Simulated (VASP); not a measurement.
**BiS: single point with PBE**

BiS:

```
Bi S
1.0
     0.00000    2.95977    2.95977
     2.95977    0.00000    2.95977
     2.95977    2.95977    0.00000
Bi S
1 1
Direct
  0.00000 0.00000 0.00000
  0.50000 0.50000 0.50000
```

```json
{
  "Program": "VASP 6.6.1",
  "Task": "single point",
  "Functional": "PBE",
  "Potentials or basis": "VASP PAW PBE potentials, release 64 (Bi_d, S)",
  "Cutoff": "400 eV",
  "k mesh": "10 × 10 × 10",
  "Occupations": "methfessel-paxton, width 0.1626 eV",
  "Spin": "no spin polarisation",
  "Dipole correction": "no",
  "k mesh for the DOS": "15 × 15 × 15",
  "Occupations for the DOS": "tetrahedron",
  "Further INCAR settings": "ALGO = Normal; EDIFF = 1e-06; NBANDS = 18"
}
```

```yaml
Valence_electrons_inside_the_program's_atomic_spheres: Bi 12.62; S 3.63
```

Levels at points of the mesh, in eV from the Fermi level:
| k point | band 7 | band 8 | band 9 | band 10 | band 11 | band 12 | band 13 | band 14 |
| --- | --- | --- | --- | --- | --- | --- | --- | --- |
| (0.00, 0.00, 0.00) | -8.87 | -3.50 | -3.50 | -3.50 | 2.69 | 2.69 | 2.69 | 5.25 |

Run time: 78 s on 1 thread of Intel Xeon 8481C (shared host), peak memory 0.2 GiB.

Caveat: spin-orbit coupling is left out, which moves the levels of the heavy elements; an odd number of electrons without spin polarisation forces a metal; a magnetic or distorted state may lie lower.
